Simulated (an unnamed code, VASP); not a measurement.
**ZnO in VASP and in the unnamed code**

```
Zn O
1.0
     3.27074    0.00000    0.00000
    -1.63537    2.83254    0.00000
     0.00000    0.00000   17.50000
Zn O
2 2
Direct
  0.33333 0.66667 0.25714
  0.33333 0.66667 0.50286
  0.66667 0.33333 0.25714
  0.66667 0.33333 0.50286
```

Alike in both runs: task single point; functional PBE; dispersion D3(BJ); k mesh 9 × 9 × 1; occupations gaussian, width 0.05 eV; no spin polarisation.

```csv
,VASP,unnamed code
version,VASP 6.6.1,unnamed code
potentials or method,"VASP PAW PBE potentials, release 64 (Zn, O), cutoff 520 eV","scalar-relativistic, plane waves, PAW"
valence electrons in the cell,36,36
```

|  | VASP | unnamed code | unnamed code less VASP |
| --- | --- | --- | --- |
| gap on the k mesh at the Fermi level (eV) | 1.36 | 1.36 | -0.002 |
| least direct gap on the mesh (eV) | 1.36 | 1.36 | -0.002 |
| rms of the force components (eV/Å) | 0.021 | 0.022 | +0.0006 |

Run times:

|  | VASP | unnamed code |
| --- | --- | --- |
| wall time | not given | 3.2 s |
| run on | 1 core | 1 thread |
| processor | Intel Xeon 8259CL | Arm Neoverse V2 |
| launch command | `mpirun -np 1 vasp_std > vasp.out` | `dft run input.yaml --threads 1 --pin off --max-ram 3072MiB --backend cpu --events-out ev --progress --plain --runs-dir out` |

Each run was timed once on a shared host, so it is rough. A run may also have computed things that aren't shown. The unnamed code was a development build.
